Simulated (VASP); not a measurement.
Write the native input for VASP 6.6.1 that does the following.

| Property | Result |
| --- | --- |
| Task | single point |
| Functional | r2SCAN |
| Potentials or basis | VASP PAW PBE potentials, release 64 (Sr_sv, Te, Ga_d, Se) |
| Cutoff | 520 eV |
| k mesh | 3 × 3 × 4, shifted |
| Occupations | fermi-dirac, width 0.1 eV |
| Spin | no spin polarisation |
| Dipole correction | no |
| Further INCAR settings | ALGO = Normal; EDIFF = 1e-06 |

System: SrGa4TeSe4 (a cell with a defect).

```
CELL_PARAMETERS angstrom
-0.12401 7.21058 -0.13169
7.01420 -0.12401 0.00940
3.43816 3.64050 -5.49852
ATOMIC_POSITIONS crystal
Sr 0.01886 0.01928 0.95812
Te 0.78413 0.27847 0.45426
Ga 0.59752 0.40586 0.18734
Ga 0.15638 0.46516 0.67643
Ga 0.22075 0.40678 0.17944
Ga 0.16363 0.85997 0.68066
Se 0.93891 0.67783 0.66070
Se 0.43118 0.63851 0.15515
Se 0.39117 0.66448 0.66493
Se 0.40854 0.20595 0.16811
```

The input as run:

POSCAR

```
SrGa4TeSe4
1.0
   -0.1240070000      7.2105830000     -0.1316920000
    7.0141960000     -0.1240070000      0.0093990000
    3.4381560000      3.6405020000     -5.4985160000
Sr Te Ga Se
1 1 4 4
Direct
    0.0188620000      0.0192770000      0.9581210000
    0.7841330000      0.2784700000      0.4542640000
    0.5975230000      0.4058620000      0.1873430000
    0.1563820000      0.4651590000      0.6764300000
    0.2207490000      0.4067790000      0.1794440000
    0.1636300000      0.8599690000      0.6806550000
    0.9389100000      0.6778350000      0.6606970000
    0.4311780000      0.6385090000      0.1551470000
    0.3911700000      0.6644820000      0.6649300000
    0.4085440000      0.2059530000      0.1681050000
```

INCAR.step1

```
  PREC = Accurate
  ENCUT = 520
  ISMEAR = -5
  SIGMA = 0.1
  LREAL = F
  LASPH = T
  NELM = 100
  GGA = PE
  ALGO = Normal
  EDIFF = 1E-4
  LWAVE = T
  LCHARG = F
```

INCAR.step2

```
  PREC = Accurate
  ENCUT = 520
  EDIFF = 1E-6
  ISMEAR = -1
  SIGMA = 0.1
  LREAL = F
  LASPH = T
  NELM = 100
  ALGO = Normal
  ISIF = 2
  LWAVE = F
  LCHARG = F
  METAGGA = R2SCAN
  LMIXTAU = T
  LORBIT = 11
  ISTART = 1
```

KPOINTS

```
Automatic mesh
0
Gamma
  3 3 4
  0 0.5 0.5
```

Potentials or basis: VASP PAW PBE potentials, release 64 (Sr_sv, Te, Ga_d, Se).

Launch:

```bash
$ cat potpaw_PBE.64/Sr_sv/POTCAR potpaw_PBE.64/Te/POTCAR potpaw_PBE.64/Ga_d/POTCAR potpaw_PBE.64/Se/POTCAR > POTCAR
$ cp INCAR.step1 INCAR
$ mpirun -np 1 vasp_std > vasp.out
$ cp INCAR.step2 INCAR
$ mpirun -np 1 vasp_std > vasp.out
```

It gave:

```json
{
 "Pressure": "22.2 GPa",
 "Largest force": "13.315 eV/Å",
 "Band gap on the k mesh": "0.37 eV",
 "Valence electrons inside the program's atomic spheres": "Sr 8.19; Te 3.40; Ga 12.01, 12.02, 12.09, 12.05; Se 4.07, 4.18, 4.10, 4.25"
}
```

Caveat: semilocal functionals underestimate gaps, and a narrow one can read as zero; the PAW data sets were made with another functional, which shifts forces and pressure a little; spin-orbit coupling is left out, which moves the levels of the heavy elements.

It took 13 min on 1 thread of Intel(R) Xeon(R) Platinum 8488C (Sapphire Rapids), with other jobs on the host, peak memory 0.6 GiB.
